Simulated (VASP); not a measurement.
SiC, 2 atoms in the cell. It takes space group F-43m (No. 216, cubic). Conventional cell: a = 3.822 Å, b = 3.822 Å, c = 3.822 Å, α = 90.00°, β = 90.00°, γ = 90.00°. Within 2.2 Å of Si (site symmetry -43m) lie 4 C at 1.65 Å. C (site symmetry -43m) has 4 Si at 1.65 Å within 2.2 Å. 

```yaml
Program: VASP 6.6.1
Task: relaxation of cell and atoms
Functional: PBE
Potentials_or_basis: VASP PAW PBE potentials, release 64 (Si, C)
Cutoff: 600 eV
k_mesh: 16 × 16 × 16
Occupations: gaussian, width 0.02 eV
Spin: no spin polarisation
Target_pressure: 187.5 GPa
Dipole_correction: no
Further_INCAR_settings: ALGO = Normal; EDIFF = 1e-07; IBRION = 2; EDIFFG = -0.004; NSW = 70; ISIF = 3
```

Potentials or basis: VASP PAW PBE potentials, release 64 (Si, C).

Run with:

```sh
$ cat potpaw_PBE.64/Si/POTCAR potpaw_PBE.64/C/POTCAR > POTCAR
$ mpirun -np 1 vasp_std > vasp.out
```

Hardware: 1 thread of Intel Xeon 8481C, on a shared host.

Task: How long does it take, and how much memory?

Result: It took 54 s on 1 thread of Intel Xeon 8481C, on a shared host, peak memory 0.15 GiB. Counts: scf iterations 26, k points 145, ion steps 3.
